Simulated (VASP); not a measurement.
# Ag (I4/mmm) in VASP: a series of runs

The runs below take Ag through single point, relaxation of cell and atoms, with r2SCAN.

Everything below comes from runs of VASP 6.6.1. Logs are shortened: lines on timing, memory, paths and dates and some standing lists are left out, and cuts for length are marked.

**1. The cell of the first run**

Symmetry: I4/mmm, No. 139, tetragonal system. The conventional cell has a = 3.086 Å, b = 3.086 Å, c = 2.919 Å, α = 90.00°, β = 90.00°, γ = 90.00°. Ag (site symmetry 4/mmm) has 14 Ag at 2.62 to 3.09 Å within 3.5 Å.

**2. Single point, r2SCAN**

POSCAR

```
Ag
1.0
   -1.5428202178      1.5428202178      1.4592929085
    1.5428202178     -1.5428202178      1.4592929085
    1.5428202178      1.5428202178     -1.4592929085
Ag
1
Direct
    0.0000000000      0.0000000000      0.0000000000
```

INCAR.step1

```
SYSTEM = Ag
  PREC = Accurate
  ENCUT = 520
  ISMEAR = 0
  SIGMA = 0.1
  LREAL = .False.
  LASPH = .True.
  NELM = 100
  NBANDS = 12
  GGA = PE
  ALGO = Normal
  EDIFF = 1E-4
  LWAVE = .True.
  LCHARG = .False.
```

INCAR.step2

```
SYSTEM = Ag
  PREC = Accurate
  ENCUT = 520
  EDIFF = 1E-7
  ISMEAR = 0
  SIGMA = 0.1
  LREAL = .False.
  LASPH = .True.
  NELM = 100
  ALGO = Normal
  ISIF = 2
  LWAVE = .False.
  LCHARG = .True.
  METAGGA = R2SCAN
  LMIXTAU = .True.
  LELF = .True.
  LVHAR = .True.
  NBANDS = 12
  ISTART = 1
```

KPOINTS

```
Automatic mesh
0
Gamma
  8 8 8
  0 0 0
```

Potentials or basis: VASP PAW PBE potentials, release 64 (Ag).

Run with:

```bash
$ cat potpaw_PBE.64/Ag/POTCAR > POTCAR
$ cp INCAR.step1 INCAR
$ mpirun -np 1 vasp_std > vasp.out
$ cp INCAR.step2 INCAR
$ mpirun -np 1 vasp_std > vasp.out
```

OUTCAR:

```text
SYSTEM = Ag
   PREC = Accurate
   ENCUT = 520
   EDIFF = 1E-7
   ISMEAR = 0
   LREAL = .False.
   LASPH = .True.
   NELM = 100
   ISIF = 2
   METAGGA = R2SCAN
   ISTART = 1

 ion  position               nearest neighbor table
   1  0.000  0.000  0.000-

  LATTYP: Found a body centered tetragonal cell.
 ALAT       =     3.0856404356
 C/A-ratio  =     0.9458606334

  Lattice vectors:

 A1 = (  -1.5428202178,   1.5428202178,   1.4592929085)
 A2 = (   1.5428202178,  -1.5428202178,   1.4592929085)
 A3 = (   1.5428202178,   1.5428202178,  -1.4592929085)

Analysis of symmetry for initial positions (statically):
=====================================================================
 Subroutine PRICEL returns:
 Original cell was already a primitive cell.

 Routine SETGRP: Setting up the symmetry group for a
 body centered tetragonal supercell.

 Subroutine GETGRP returns: Found 16 space group operations
 (whereof 16 operations were pure point group operations)
 out of a pool of 16 trial point group operations.

The static configuration has the point symmetry D_4h.

Analysis of symmetry for dynamics (positions and initial velocities):
=====================================================================
 Subroutine PRICEL returns:
 Original cell was already a primitive cell.

 Routine SETGRP: Setting up the symmetry group for a
 body centered tetragonal supercell.

 Subroutine GETGRP returns: Found 16 space group operations
 (whereof 16 operations were pure point group operations)
 out of a pool of 16 trial point group operations.

The dynamic configuration has the point symmetry D_4h.

 Subroutine INISYM returns: Found 16 space group operations
 (whereof 16 operations are pure point group operations),
 and found     1 'primitive' translations

----------------------------------------------------------------------------------------

                                     Primitive cell

  volume of cell :      13.8942

  direct lattice vectors                    reciprocal lattice vectors
    -1.542820218  1.542820218  1.459292908     0.000000000  0.324081830  0.342631693
     1.542820218 -1.542820218  1.459292908     0.324081830  0.000000000  0.342631693
     1.542820218  1.542820218 -1.459292908     0.324081830  0.324081830  0.000000000

  length of vectors
     2.624904616  2.624904616  2.624904616     0.471620091  0.471620091  0.458320920

  position of ions in fractional coordinates (direct lattice)
     0.000000000  0.000000000  0.000000000

  ion indices of the primitive-cell ions
   primitive index   ion index
                 1           1

----------------------------------------------------------------------------------------

 KPOINTS: Automatic mesh

Automatic generation of k-mesh.
 Grid dimensions read from file:
 generate k-points for:    8    8    8

 Generating k-lattice:

  Cartesian coordinates                     Fractional coordinates (reciprocal lattice)
     0.000000000  0.040510229  0.042828962     0.125000000  0.000000000 -0.000000000
     0.040510229  0.000000000  0.042828962     0.000000000  0.125000000 -0.000000000
     0.040510229  0.040510229  0.000000000     0.000000000  0.000000000  0.125000000

  Length of vectors
     0.058952511  0.058952511  0.057290115

  Shift w.r.t. Gamma in fractional coordinates (k-lattice)
     0.000000000  0.000000000  0.000000000

 Subroutine IBZKPT returns following result:
 ===========================================

 Found     59 irreducible k-points:

 Following reciprocal coordinates:
            Coordinates               Weight
  0.000000  0.000000  0.000000      1.000000
  0.125000  0.000000  0.000000      8.000000
  0.250000  0.000000  0.000000      8.000000
  0.375000 -0.000000  0.000000      8.000000
  0.500000  0.000000  0.000000      4.000000
  0.125000  0.125000  0.000000      8.000000
[... 16 lines left out ...]
  0.250000  0.125000  0.125000     16.000000
  0.375000  0.125000  0.125000      8.000000
 [... further k-points ...]
   k-points           NKPTS =     59   k-points in BZ     NKDIM =     59   number of bands    NBANDS=     12
   number of dos      NEDOS =    301   number of ions     NIONS =      1
   total plane-waves  NPLWV =   8000
   dimension x,y,z NGX =    20 NGY =   20 NGZ =   20
   dimension x,y,z NGXF=    40 NGYF=   40 NGZF=   40
   ions per type =               1
   NGX,Y,Z   is equivalent  to a cutoff of  12.67, 12.67, 12.67 a.u.
   NGXF,Y,Z  is equivalent  to a cutoff of  25.33, 25.33, 25.33 a.u.
 SYSTEM =  Ag
   PREC   = accura    normal or accurate (medium, high low for compatibility)
   ISTART =      1    job   : 0-new  1-cont  2-samecut
   ICHARG =      0    charge: 1-file 2-atom 10-const
   ISPIN  =      1    spin polarized calculation?
   LNONCOLLINEAR =      F non collinear calculations
   LSORBIT =      F    spin-orbit coupling
   LASPH  =      T    aspherical Exc in radial PAW
   ENCUT  =  520.0 eV  38.22 Ry    6.18 a.u.   4.88  4.88  4.88*2*pi/ulx,y,z
   NELM   =    100;   NELMIN=  2; NELMDL=  0     # of ELM steps
   EDIFF  = 0.1E-06   stopping-criterion for ELM
   LREAL  =      F    real-space projection
   EDIFFG = 0.1E-05   stopping-criterion for IOM
   NSW    =      0    number of steps for IOM
   IBRION =     -1    ionic relax: 0-MD 1-quasi-New 2-CG
   NFREE  =      0    steps in history (QN), initial steepest desc. (CG)
   ISIF   =      2    stress and relaxation
   ISYM   =      2    0-nonsym 1-usesym 2-fastsym
   POTIM  = 0.5000    time-step for ionic-motion
   TEBEG  =    0.0;   TEEND  =   0.0 temperature during run
   PSTRESS=    0.0 pullay stress
   NELECT =      11.0000    total number of electrons
   NUPDOWN=      -1.0000    fix difference up-down
   EMIN   =  10.00;   EMAX   =-10.00  energy-range for DOS
   EFERMI =   0.00;   METHOD = LEGACY
   ISMEAR =     0;   SIGMA  =   0.10  broadening in eV -4-tet -1-fermi 0-gaus
   EFERMI_NEDOS =   21; number of points for ismear=-14 and -15
   IALGO  =     38    algorithm
   IMIX   =      4    mixing-type and parameters
     AMIX     =   0.40;   BMIX     =  1.00
     AMIX_MAG =   1.60;   BMIX_MAG =  1.00
  volume/ion in A,a.u.               =      13.89        93.76
  Fermi-wavevector in a.u.,A,eV,Ry     =   1.514472  2.861938 31.206684  2.293627
  Thomas-Fermi vector in A             =   2.624125
   LORBIT       =      0    0 simple, 1 ext, 2 COOP (PROOUT), +10 PAW based schemes
   METAGGA = R2SCAN    functional components
   LHFCALC =     F    Hartree Fock is set to
   AEXX    =    0.0000 exact exchange contribution
   IVDW    =     0    specifies the selected vdW correction
   LEPSILON=     F    determine dielectric tensor
   LRPA    =     F    only Hartree local field effects (RPA)
 non-spin polarized calculation
 Gauss-broadening in eV      SIGMA  =   0.10
  energy-cutoff  :      520.00
  volume of cell :       13.89
 maximum number of plane-waves:       385
   NGX =  9   NGY =  9   NGZ =  9

 number of electron      11.0000003 magnetization

 Free energy of the ion-electron system (eV)
  ---------------------------------------------------
  ext. energy  EPLUGINS =         0.00000000
  ---------------------------------------------------
  free energy    TOTEN  =       -20.89442389 eV

  energy without entropy =      -20.89086064  energy(sigma->0) =      -20.89264226

 E-fermi :  11.8283     XC(G=0): -14.4657

 val. band max:       11.8177902199   @ k =   0.5000   0.1250   0.0000
 cond. band min:      11.9129013733   @ k =  -0.3750   0.3750   0.2500
 fundamental gap:      0.0951111534
 Fermi energy:        11.8282881571

 k-point     1 :       0.0000    0.0000    0.0000
  band No.  band energies     occupation
      1       1.9532      2.00000
      2       5.1908      2.00000
      3       5.5758      2.00000
      4       5.5758      2.00000
      5       7.0718      2.00000
      6       7.5197      2.00000
      7      30.6138      0.00000
      8      30.6138      0.00000
      9      31.8633      0.00000
     10      39.5740      0.00000
     11      39.7225      0.00000
     12      40.6511      0.00000

 k-point     2 :       0.1250    0.0000    0.0000
  band No.  band energies     occupation
      1       2.5747      2.00000
      2       5.1476      2.00000
      3       5.5735      2.00000
      4       5.8394      2.00000
      5       7.0822      2.00000
      6       7.3815      2.00000
      7      30.1938      0.00000
      8      31.0276      0.00000
      9      31.2713      0.00000
     10      36.8454      0.00000
     11      37.7673      0.00000
     12      37.8301      0.00000

 k-point     3 :       0.2500    0.0000    0.0000
  band No.  band energies     occupation
      1       3.6559      2.00000
      2       4.7337      2.00000
      3       6.1149      2.00000
      4       6.9132      2.00000
      5       7.1399      2.00000
      6       7.3637      2.00000
      7      26.2911      0.00000
      8      28.9428      0.00000
      9      32.7143      0.00000
     10      33.5736      0.00000
     11      35.8535      0.00000
     12      37.8111      0.00000
[... 286 lines left out ...]
 k-point    23 :       0.2500    0.1250    0.1250
  band No.  band energies     occupation
      1       4.2292      2.00000
      2       4.4055      2.00000
      3       6.0614      2.00000
      4       7.3479      2.00000
      5       7.5828      2.00000
      6      11.7374      1.80141
      7      21.4186      0.00000
      8      24.3305      0.00000
      9      24.8588      0.00000
     10      36.0117      0.00000
     11      41.0457      0.00000
     12      41.5759      0.00000

 k-point    24 :       0.3750    0.1250    0.1250
  band No.  band energies     occupation
      1       4.0239      2.00000
      2       4.2750      2.00000
      3       6.7378      2.00000
      4       7.3777      2.00000
      5       7.7257      2.00000
      6      14.4312      0.00000
      7      17.7482      0.00000
      8      23.8542      0.00000
      9      23.8971      0.00000
     10      36.7202      0.00000
     11      40.8174      0.00000
     12      41.0081      0.00000

 [... further k-points ...]

------------------------ aborting loop because EDIFF is reached ----------------------------------------

  FORCE on cell =-STRESS in cart. coord.  units (eV):
  Direction    XX          YY          ZZ          XY          YZ          ZX
  --------------------------------------------------------------------------------------
  -------------------------------------------------------------------------------------
  Total        3.8333606      3.8333606      3.8755461      0.0000000      0.0000000      0.0000000
  in kB      442.0355009    442.0355009    446.9000287      0.0000000      0.0000000      0.0000000
  external PRESSURE =     443.6570102 kB  Pullay stress =       0.0000000 kB

 VOLUME and BASIS-vectors are now :
 -----------------------------------------------------------------------------
  energy-cutoff  :      520.00
  volume of cell :       13.89
      direct lattice vectors                 reciprocal lattice vectors
    -1.542820218  1.542820218  1.459292908     0.000000000  0.324081830  0.342631693
     1.542820218 -1.542820218  1.459292908     0.324081830  0.000000000  0.342631693
     1.542820218  1.542820218 -1.459292908     0.324081830  0.324081830  0.000000000

 POSITION                                       TOTAL-FORCE (eV/Angst)
 -----------------------------------------------------------------------------------
      0.00000      0.00000      0.00000        -0.000000      0.000000     -0.000000
 -----------------------------------------------------------------------------------
    total drift:                                0.000000     -0.000000      0.000000

  FREE ENERGIE OF THE ION-ELECTRON SYSTEM (eV)
  ---------------------------------------------------
  free  energy   TOTEN  =       -20.8944238852 eV

  energy  without entropy=      -20.8908606419  energy(sigma->0) =      -20.89264226
```

Wall time 40 s (1 thread of Intel Xeon 6975P-C (Granite Rapids), shared host); peak memory 0.13 GiB.

Results:

```
Free energy            : -20.8944 eV
Pressure               : 44.4 GPa
Band gap on the k mesh : zero (an odd number of electrons rules out a gap without spin polarisation)
```

Stress tensor (GPa, compression positive):
```
44.20  0.00  0.00
 0.00 44.20  0.00
 0.00  0.00 44.69
```

Levels at points of the mesh, in eV from the Fermi level:
| k point | band 2 | band 3 | band 4 | band 5 | band 6 | band 7 | band 8 | band 9 | band 10 | band 11 |
| --- | --- | --- | --- | --- | --- | --- | --- | --- | --- | --- |
| (0.00, 0.00, 0.00) | -6.64 | -6.25 | -6.25 | -4.76 | -4.31 | 18.79 | 18.79 | 20.04 | 27.75 | 27.89 |
| (0.50, 0.00, 0.00) | -7.68 | -4.55 | -4.09 | -2.98 | -0.60 | 5.79 | 14.13 | 16.58 | 23.16 | 24.71 |
| (0.50, 0.50, 0.00) | -7.25 | -4.87 | -4.42 | -3.04 | -1.04 | 5.12 | 14.96 | 18.15 | 24.20 | 26.09 |
| (0.50, 0.50, 0.50) | -8.56 | -3.39 | -3.39 | -3.27 | 7.14 | 7.14 | 9.08 | 15.27 | 15.63 | 17.52 |

Caveat: the k points lie up to 0.37 Å⁻¹ apart, too coarse for converged energies and pressures of a metal; the PAW data sets were made with another functional, which shifts forces and pressure a little.

**3. Relaxation of cell and atoms, r2SCAN**

POSCAR is that of step 2.

INCAR.step1

```
ALGO     = Normal         # electronic algorithm
EDIFF    = 1E-4           # SCF threshold, eV
ENCUT    = 600            # plane-wave cutoff, eV
GGA      = PE             # functional
ISMEAR   = 0              # smearing method
LASPH    = True           # aspherical terms in the spheres
LCHARG   = False          # write CHGCAR
LREAL    = False          # projectors in reciprocal space
LWAVE    = True           # write WAVECAR
NELM     = 60             # most SCF steps
PREC     = Accurate       # precision mode
SIGMA    = 0.1            # smearing width, eV
```

INCAR.step2

```
ALGO     = Normal         # electronic algorithm
EDIFF    = 1E-6           # SCF threshold, eV
EDIFFG   = -0.05          # ionic threshold
ENCUT    = 600            # plane-wave cutoff, eV
IBRION   = 2              # ionic algorithm
ISIF     = 3              # what is computed and relaxed
ISMEAR   = 0              # smearing method
ISTART   = 1            
LASPH    = True           # aspherical terms in the spheres
LCHARG   = False          # write CHGCAR
LMIXTAU  = True         
LREAL    = False          # projectors in reciprocal space
LWAVE    = False          # write WAVECAR
METAGGA  = R2SCAN         # meta-GGA
NELM     = 60             # most SCF steps
NSW      = 80             # ionic steps
PREC     = Accurate       # precision mode
SIGMA    = 0.1            # smearing width, eV
```

KPOINTS

```
k-points
0
Gamma
  10 10 10
```

Potentials or basis: VASP PAW PBE potentials, release 64 (Ag).

Run with:

```bash
$ cat potpaw_PBE.64/Ag/POTCAR > POTCAR
$ cp INCAR.step1 INCAR
$ mpirun -np 1 vasp_std > vasp.out
$ cp INCAR.step2 INCAR
$ mpirun -np 1 vasp_std > vasp.out
```

It took 5.2 min on 1 thread of Intel Xeon 6975P-C (Granite Rapids), shared host; peak memory 0.16 GiB.

It converged, with:

```yaml
Free_energy: -21.3079 eV
Relaxed_volume: 17.50 Å³/atom
Relaxed_cell: a = 2.842 Å, b = 2.842 Å, c = 2.842 Å, α = 106.34°, β = 106.34°, γ = 115.93°
Space_group_after_relaxing_to_0.1_Å: I4/mmm (No. 139)
Energy_gained_by_relaxing: 390.3 meV/atom
Ionic_steps: 9
Pressure_after_relaxing: 0.1 GPa
Band_gap_on_the_k_mesh: zero (an odd number of electrons rules out a gap without spin polarisation)
```

The path:
```csv
step,energy change (eV),largest force (eV/Å),pressure (GPa),volume (Å³)
1,0.0000,0.0000,43.96,13.89
2,-0.0890,0.0000,-12.55,23.06
3,-0.3828,0.0000,-1.04,17.69
4,-0.3833,0.0000,-0.37,17.57
5,-0.3834,0.0000,0.06,17.49
6,-0.3855,0.0000,0.02,17.50
7,-0.3898,0.0000,0.01,17.50
8,-0.3828,0.0000,0.86,17.46
9,-0.3903,0.0000,0.10,17.50
```

Final structure:
```cif
data_structure
_symmetry_space_group_name_H-M 'P 1'
_symmetry_Int_Tables_number 1
_cell_length_a 2.8418
_cell_length_b 2.8418
_cell_length_c 2.8418
_cell_angle_alpha 106.340
_cell_angle_beta 106.340
_cell_angle_gamma 115.933
_cell_volume 17.50
loop_
_atom_site_label
_atom_site_type_symbol
_atom_site_fract_x
_atom_site_fract_y
_atom_site_fract_z
_atom_site_occupancy
Ag1 Ag 0.00000 0.00000 0.00000 1
```

Levels at points of the mesh, in eV from the Fermi level:
| k point | band 3 | band 4 | band 5 | band 6 | band 7 | band 8 | band 9 |
| --- | --- | --- | --- | --- | --- | --- | --- |
| (0.00, 0.00, 0.00) | -4.90 | -4.90 | -4.29 | -3.61 | 17.72 | 17.72 | 20.38 |
| (0.50, 0.00, 0.00) | -3.96 | -3.37 | -2.89 | 0.39 | 4.66 | 13.24 | 14.01 |
| (0.50, 0.50, 0.00) | -4.38 | -3.92 | -2.94 | -0.38 | 3.34 | 15.29 | 17.01 |
| (0.50, 0.50, 0.50) | -3.15 | -3.15 | -2.98 | 6.01 | 6.01 | 9.82 | 11.76 |

Caveat: the volume moved by over 15 % at a fixed basis, so the end points are rough; the PAW data sets were made with another functional, which shifts forces and pressure a little.

The gap in the log of VASP goes by the Fermi energy; the results here count the filled bands.